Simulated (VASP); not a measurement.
# SiC (P6_3mc) in VASP: single point with PBE

Aim: the single point of SiC with PBE.

Everything below comes from runs of VASP 6.6.1. Logs are shortened: lines on timing, memory, paths and dates and some standing lists are left out, and cuts for length are marked.

### 1 The cell of the first run

It takes space group P6_3mc (No. 186, hexagonal). Conventional cell: a = 3.076 Å, b = 3.076 Å, c = 5.048 Å, α = 90.00°, β = 90.00°, γ = 120.00°. Si (site symmetry 3m) has 4 C at 1.87 to 1.94 Å within 2.5 Å. C (site symmetry 3m) has 4 Si at 1.87 to 1.94 Å within 2.5 Å.

### 2 Single point, PBE

INCAR reads:

```
PREC = Accurate
ENCUT = 600
EDIFF = 1E-6
ISMEAR = -1
SIGMA = 0.02
LREAL = False
LASPH = True
NELM = 120
ALGO = Normal
ISIF = 2
LWAVE = False
LCHARG = False
GGA = PE
NBANDS = 16
GGA_COMPAT = False
```

KPOINTS reads:

```
Automatic mesh
0
Gamma
  12 12 6
```

POSCAR reads:

```
SiC
1.0
    3.0760000000      0.0000000000      0.0000000000
   -1.5380000000      2.6638941420      0.0000000000
    0.0000000000      0.0000000000      5.0480000000
Si C
2 2
Direct
    0.6666666667      0.3333333333      0.5000000000
    0.3333333333      0.6666666667      0.0000000000
    0.6666666667      0.3333333333      0.8850000000
    0.3333333333      0.6666666667      0.3850000000
```

Potentials or basis: VASP PAW PBE potentials, release 64 (Si, C).

On the command line:

```sh
$ cat potpaw_PBE.64/Si/POTCAR potpaw_PBE.64/C/POTCAR > POTCAR
$ mpirun -np 1 vasp_std > vasp.out
```

OUTCAR:

```text
PREC = Accurate
   ENCUT = 600
   EDIFF = 1E-6
   ISMEAR = -1
   LREAL = False
   LASPH = True
   NELM = 120
   ISIF = 2
   GGA = PE

 ion  position               nearest neighbor table
   1  0.667  0.333  0.500-   4 1.87   4 1.87   4 1.87   3 1.94   2 3.09   2 3.09   2 3.09   2 3.09
                             2 3.09   2 3.09
   2  0.333  0.667  0.000-   3 1.87   3 1.87   3 1.87   4 1.94   1 3.09   1 3.09   1 3.09   1 3.09
                             1 3.09   1 3.09
   3  0.667  0.333  0.885-   2 1.87   2 1.87   2 1.87   1 1.94
   4  0.333  0.667  0.385-   1 1.87   1 1.87   1 1.87   2 1.94

  LATTYP: Found a hexagonal cell.
 ALAT       =     3.0760000000
 C/A-ratio  =     1.6410923277

  Lattice vectors:

 A1 = (   3.0760000000,   0.0000000000,   0.0000000000)
 A2 = (  -1.5380000000,   2.6638941420,   0.0000000000)
 A3 = (   0.0000000000,   0.0000000000,   5.0480000000)

Analysis of symmetry for initial positions (statically):
=====================================================================
 Subroutine PRICEL returns:
 Original cell was already a primitive cell.

 Routine SETGRP: Setting up the symmetry group for a
 hexagonal supercell.

 Subroutine GETGRP returns: Found 12 space group operations
 (whereof  6 operations were pure point group operations)
 out of a pool of 24 trial point group operations.

The static configuration has the point symmetry C_3v.
 The point group associated with its full space group is C_6v.

Analysis of symmetry for dynamics (positions and initial velocities):
=====================================================================
 Subroutine PRICEL returns:
 Original cell was already a primitive cell.

 Routine SETGRP: Setting up the symmetry group for a
 hexagonal supercell.

 Subroutine GETGRP returns: Found 12 space group operations
 (whereof  6 operations were pure point group operations)
 out of a pool of 24 trial point group operations.

The dynamic configuration has the point symmetry C_3v.
 The point group associated with its full space group is C_6v.

 Subroutine INISYM returns: Found 12 space group operations
 (whereof  6 operations are pure point group operations),
 and found     1 'primitive' translations

----------------------------------------------------------------------------------------

                                     Primitive cell

  volume of cell :      41.3640

  direct lattice vectors                    reciprocal lattice vectors
     3.076000000  0.000000000  0.000000000     0.325097529  0.187695146  0.000000000
    -1.538000000  2.663894142  0.000000000     0.000000000  0.375390292  0.000000000
     0.000000000  0.000000000  5.048000000     0.000000000  0.000000000  0.198098257

  length of vectors
     3.076000000  3.076000000  5.048000000     0.375390292  0.375390292  0.198098257

  position of ions in fractional coordinates (direct lattice)
     0.666666667  0.333333333  0.500000000
     0.333333333  0.666666667  0.000000000
     0.666666667  0.333333333  0.885000000
     0.333333333  0.666666667  0.385000000

  ion indices of the primitive-cell ions
   primitive index   ion index
                 1           1
                 2           2
                 3           3
                 4           4

----------------------------------------------------------------------------------------

 KPOINTS: Automatic mesh

Automatic generation of k-mesh.
 Grid dimensions read from file:
 generate k-points for:   12   12    6

 Generating k-lattice:

  Cartesian coordinates                     Fractional coordinates (reciprocal lattice)
     0.027091461  0.015641262  0.000000000     0.083333333  0.000000000  0.000000000
     0.000000000  0.031282524  0.000000000     0.000000000  0.083333333  0.000000000
     0.000000000  0.000000000  0.033016376     0.000000000  0.000000000  0.166666667

  Length of vectors
     0.031282524  0.031282524  0.033016376

  Shift w.r.t. Gamma in fractional coordinates (k-lattice)
     0.000000000  0.000000000  0.000000000

 Subroutine IBZKPT returns following result:
 ===========================================

 Found     76 irreducible k-points:

 Following reciprocal coordinates:
            Coordinates               Weight
  0.000000  0.000000  0.000000      1.000000
  0.083333 -0.000000  0.000000      6.000000
  0.166667 -0.000000  0.000000      6.000000
  0.250000 -0.000000  0.000000      6.000000
  0.333333  0.000000  0.000000      6.000000
  0.416667 -0.000000  0.000000      6.000000
[... 16 lines left out ...]
  0.250000 -0.000000  0.166667     12.000000
  0.333333  0.000000  0.166667     12.000000
 [... further k-points ...]
   k-points           NKPTS =     76   k-points in BZ     NKDIM =     76   number of bands    NBANDS=     16
   number of dos      NEDOS =    301   number of ions     NIONS =      4
   total plane-waves  NPLWV =  31360
   dimension x,y,z NGX =    28 NGY =   28 NGZ =   40
   dimension x,y,z NGXF=    56 NGYF=   56 NGZF=   80
   ions per type =               2   2
   NGX,Y,Z   is equivalent  to a cutoff of  15.13, 15.13, 13.17 a.u.
   NGXF,Y,Z  is equivalent  to a cutoff of  30.27, 30.27, 26.35 a.u.
 SYSTEM =  unknown system
   PREC   = accura    normal or accurate (medium, high low for compatibility)
   ISTART =      0    job   : 0-new  1-cont  2-samecut
   ICHARG =      2    charge: 1-file 2-atom 10-const
   ISPIN  =      1    spin polarized calculation?
   LNONCOLLINEAR =      F non collinear calculations
   LSORBIT =      F    spin-orbit coupling
   LASPH  =      T    aspherical Exc in radial PAW
   ENCUT  =  600.0 eV  44.10 Ry    6.64 a.u.   6.14  6.14 10.08*2*pi/ulx,y,z
   NELM   =    120;   NELMIN=  2; NELMDL= -5     # of ELM steps
   EDIFF  = 0.1E-05   stopping-criterion for ELM
   LREAL  =      F    real-space projection
   EDIFFG = 0.1E-04   stopping-criterion for IOM
   NSW    =      0    number of steps for IOM
   IBRION =     -1    ionic relax: 0-MD 1-quasi-New 2-CG
   NFREE  =      0    steps in history (QN), initial steepest desc. (CG)
   ISIF   =      2    stress and relaxation
   ISYM   =      2    0-nonsym 1-usesym 2-fastsym
   POTIM  = 0.5000    time-step for ionic-motion
   TEBEG  =    0.0;   TEEND  =   0.0 temperature during run
   PSTRESS=    0.0 pullay stress
   NELECT =      16.0000    total number of electrons
   NUPDOWN=      -1.0000    fix difference up-down
   EMIN   =  10.00;   EMAX   =-10.00  energy-range for DOS
   EFERMI =   0.00;   METHOD = LEGACY
   ISMEAR =    -1;   SIGMA  =   0.02  broadening in eV -4-tet -1-fermi 0-gaus
   EFERMI_NEDOS =   21; number of points for ismear=-14 and -15
   IALGO  =     38    algorithm
   IMIX   =      4    mixing-type and parameters
     AMIX     =   0.40;   BMIX     =  1.00
     AMIX_MAG =   1.60;   BMIX_MAG =  1.00
  volume/ion in A,a.u.               =      10.34        69.78
  Fermi-wavevector in a.u.,A,eV,Ry     =   1.192817  2.254098 19.358549  1.422813
  Thomas-Fermi vector in A             =   2.328847
   LORBIT       =      0    0 simple, 1 ext, 2 COOP (PROOUT), +10 PAW based schemes
   GGA     = PE    functional components
   LHFCALC =     F    Hartree Fock is set to
   AEXX    =    0.0000 exact exchange contribution
   IVDW    =     0    specifies the selected vdW correction
   LEPSILON=     F    determine dielectric tensor
   LRPA    =     F    only Hartree local field effects (RPA)
 non-spin polarized calculation
  energy-cutoff  :      600.00
  volume of cell :       41.36
 maximum number of plane-waves:      1404
 NGX is ok and might be reduce to    28

 number of electron      16.0000001 magnetization

 Free energy of the ion-electron system (eV)
  ---------------------------------------------------
  ext. energy  EPLUGINS =         0.00000000
  ---------------------------------------------------
  free energy    TOTEN  =       -30.07016260 eV

  energy without entropy =      -30.07016260  energy(sigma->0) =      -30.07016260

 E-fermi :   8.8265     XC(G=0): -11.3485

 val. band max:        8.4089150927   @ k =   0.0000   0.0000   0.0000
 cond. band min:      10.7319198778   @ k =   0.3333   0.3333   0.0000
 fundamental gap:      2.3230047851
 Fermi energy:         8.8265245096

 k-point     1 :       0.0000    0.0000    0.0000
  band No.  band energies     occupation
      1      -7.3156      2.00000
      2      -3.8136      2.00000
      3      -0.2836      2.00000
      4       6.8526      2.00000
      5       6.8526      2.00000
      6       8.1331      2.00000
[... 8 lines left out ...]
     15      17.1129      0.00000
     16      19.7514      0.00000

 k-point     2 :       0.0833   -0.0000    0.0000
  band No.  band energies     occupation
      1      -7.1949      2.00000
      2      -3.7098      2.00000
      3      -0.1714      2.00000
      4       6.1764      2.00000
      5       6.6450      2.00000
      6       7.6824      2.00000
[... 8 lines left out ...]
     15      17.4272      0.00000
     16      18.7203      0.00000

 k-point     3 :       0.1667   -0.0000    0.0000
  band No.  band energies     occupation
      1      -6.8359      2.00000
      2      -3.4072      2.00000
      3       0.1561      2.00000
      4       4.6975      2.00000
      5       6.1736      2.00000
      6       6.5726      2.00000
[... 8 lines left out ...]
     15      17.7308      0.00000
     16      18.1236      0.00000

 k-point     4 :       0.2500   -0.0000    0.0000
  band No.  band energies     occupation
      1      -6.2498      2.00000
      2      -2.9410      2.00000
      3       0.6496      2.00000
      4       3.0789      2.00000
      5       5.1913      2.00000
      6       5.6603      2.00000
[... 8 lines left out ...]
     15      18.2183      0.00000
     16      18.9909      0.00000
[... 324 lines left out ...]
 k-point    22 :       0.1667   -0.0000    0.1667
  band No.  band energies     occupation
      1      -6.7022      2.00000
      2      -3.9043      2.00000
      3       0.8529      2.00000
      4       4.8181      2.00000
      5       6.2500      2.00000
      6       6.2622      2.00000
[... 8 lines left out ...]
     15      17.9606      0.00000
     16      18.5255      0.00000

 k-point    23 :       0.2500   -0.0000    0.1667
  band No.  band energies     occupation
      1      -6.1182      2.00000
      2      -3.4034      2.00000
      3       1.2255      2.00000
      4       3.2878      2.00000
      5       4.8397      2.00000
      6       5.7557      2.00000
[... 8 lines left out ...]
     15      18.9390      0.00000
     16      18.9702      0.00000

 k-point    24 :       0.3333    0.0000    0.1667
  band No.  band energies     occupation
      1      -5.3366      2.00000
      2      -2.8074      2.00000
      3       0.9727      2.00000
      4       2.6580      2.00000
      5       3.4068      2.00000
      6       5.3346      2.00000
[... 8 lines left out ...]
     15      19.5093      0.00000
     16      20.2884      0.00000

 [... further k-points ...]

------------------------ aborting loop because EDIFF is reached ----------------------------------------

  FORCE on cell =-STRESS in cart. coord.  units (eV):
  Direction    XX          YY          ZZ          XY          YZ          ZX
  --------------------------------------------------------------------------------------
  -------------------------------------------------------------------------------------
  Total        1.3200090      1.3200090      0.0717800      0.0000000      0.0000000      0.0000000
  in kB       51.1287100     51.1287100      2.7802966      0.0000000      0.0000000      0.0000000
  external PRESSURE =      35.0125722 kB  Pullay stress =       0.0000000 kB

 VOLUME and BASIS-vectors are now :
 -----------------------------------------------------------------------------
  energy-cutoff  :      600.00
  volume of cell :       41.36
      direct lattice vectors                 reciprocal lattice vectors
     3.076000000  0.000000000  0.000000000     0.325097529  0.187695146  0.000000000
    -1.538000000  2.663894142  0.000000000     0.000000000  0.375390292  0.000000000
     0.000000000  0.000000000  5.048000000     0.000000000  0.000000000  0.198098257

 POSITION                                       TOTAL-FORCE (eV/Angst)
 -----------------------------------------------------------------------------------
      1.53800      0.88796      2.52400        -0.000000     -0.000000      0.752579
     -0.00000      1.77593      0.00000         0.000000     -0.000000      0.752579
      1.53800      0.88796      4.46748         0.000000      0.000000     -0.752579
     -0.00000      1.77593      1.94348         0.000000     -0.000000     -0.752579
 -----------------------------------------------------------------------------------
    total drift:                               -0.000000      0.000000     -0.000158

  FREE ENERGIE OF THE ION-ELECTRON SYSTEM (eV)
  ---------------------------------------------------
  free  energy   TOTEN  =       -30.0701626041 eV

  energy  without entropy=      -30.0701626041  energy(sigma->0) =      -30.07016260
```

It took 38 s on 1 thread of Intel Xeon 8481C, shared host; peak memory 0.2 GiB.

Results:

```
Free energy            : -30.0702 eV
Pressure               : 3.5 GPa
Largest force          : 0.753 eV/Å
Band gap on the k mesh : 2.32 eV (least direct gap 4.08 eV)
```

Forces in eV/Å, atoms in the order of the input:
```
Si   0.000  0.000  0.753
Si   0.000  0.000  0.753
C    0.000  0.000 -0.753
C    0.000  0.000 -0.753
```

Caveat: the cell stands under pressure. A k mesh can miss the band edges.
